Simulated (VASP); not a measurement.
Input of a VASP 6.6.1 run:

POSCAR

```
Si
1.0
    2.7895740000      0.0000000000      0.0000000000
   -1.3947870000      2.4158430000      0.0000000000
    0.0000000000      0.0000000000      4.4133070000
Si
2
Direct
    0.3333000000      0.6667000000      0.2500000000
    0.6666000000      0.3333000000      0.7500000000
```

Contents of INCAR.step1:

```
PREC = Accurate
ENCUT = 550
ISMEAR = -1
SIGMA = 0.1
LREAL = False
LASPH = True
NELM = 120
NBANDS = 11
GGA = PE
ALGO = Normal
EDIFF = 1E-5
LWAVE = True
LCHARG = False
GGA_COMPAT = False
```

INCAR.step2

```
PREC = Accurate
ENCUT = 550
EDIFF = 1E-6
ISMEAR = -1
SIGMA = 0.1
LREAL = False
LASPH = True
NELM = 120
ALGO = Normal
ISIF = 2
LWAVE = False
LCHARG = False
METAGGA = R2SCAN
LMIXTAU = True
NBANDS = 11
ISTART = 1
GGA_COMPAT = False
```

File KPOINTS:

```
regular mesh
0
Gamma
  14 14 8
```

Potentials or basis: VASP PAW PBE potentials, release 64 (Si).

Launch:

```console
$ cat potpaw_PBE.64/Si/POTCAR > POTCAR
$ cp INCAR.step1 INCAR
$ mpirun -np 1 vasp_std > vasp.out
$ cp INCAR.step2 INCAR
$ mpirun -np 1 vasp_std > vasp.out
```

**Question.** Predict the pressure.

**Answer.** -5.9 GPa.

**Question.** What does it give for the band gap on the k mesh?

**Answer.** Zero (bands 4 and 5 overlap by 11.82 eV).

Stress tensor (GPa, compression positive):
```
-6.27  0.00  0.00
 0.00 -6.27  0.00
 0.00  0.00 -5.15
```

Caveat: the cell stands under tension; the PAW data sets were made with another functional, which shifts forces and pressure a little.

The r2SCAN single point behind this (2 atoms in its input) took 5.6 min of wall time on one MPI rank of Intel Xeon 8481C. The host was shared with other jobs, which can slow a run.
